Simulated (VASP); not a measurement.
LaB6, 7 atoms in the cell. It takes space group Pm-3m (No. 221, cubic). Conventional cell: a = 4.157 Å, b = 4.157 Å, c = 4.157 Å, α = 90.00°, β = 90.00°, γ = 90.00°. Within 4.2 Å of La (site symmetry m-3m) lie 24 B at 3.05 Å and 6 La at 4.16 Å. Within 2.2 Å of B (site symmetry 4mm) lie 5 B at 1.64 to 1.78 Å. 

* Program: VASP 6.6.1
* Task: relaxation of cell and atoms
* Functional: PBE
* Potentials or basis: VASP PAW PBE potentials, release 64 (La, B)
* Cutoff: 500 eV
* k mesh: 6 × 6 × 6
* Occupations: fermi-dirac, width 0.1 eV
* Spin: no spin polarisation
* Target pressure: 2 GPa
* Dipole correction: no
* Further INCAR settings: ALGO = Normal; EDIFF = 1e-07; IBRION = 2; EDIFFG = -0.01; NSW = 80; ISIF = 3

Potentials or basis: VASP PAW PBE potentials, release 64 (La, B).

Launch:

```bash
$ cat potpaw_PBE.64/La/POTCAR potpaw_PBE.64/B/POTCAR > POTCAR
$ mpirun -np 1 vasp_std > vasp.out
```

Hardware: 1 thread of Intel Xeon 8481C (shared host).

**Question.** Estimate the wall time of this run.

**Answer.** Wall time 2.9 min on 1 thread of Intel Xeon 8481C (shared host), peak memory 0.2 GiB. Counts: scf iterations 58, k points 20, ion steps 6.
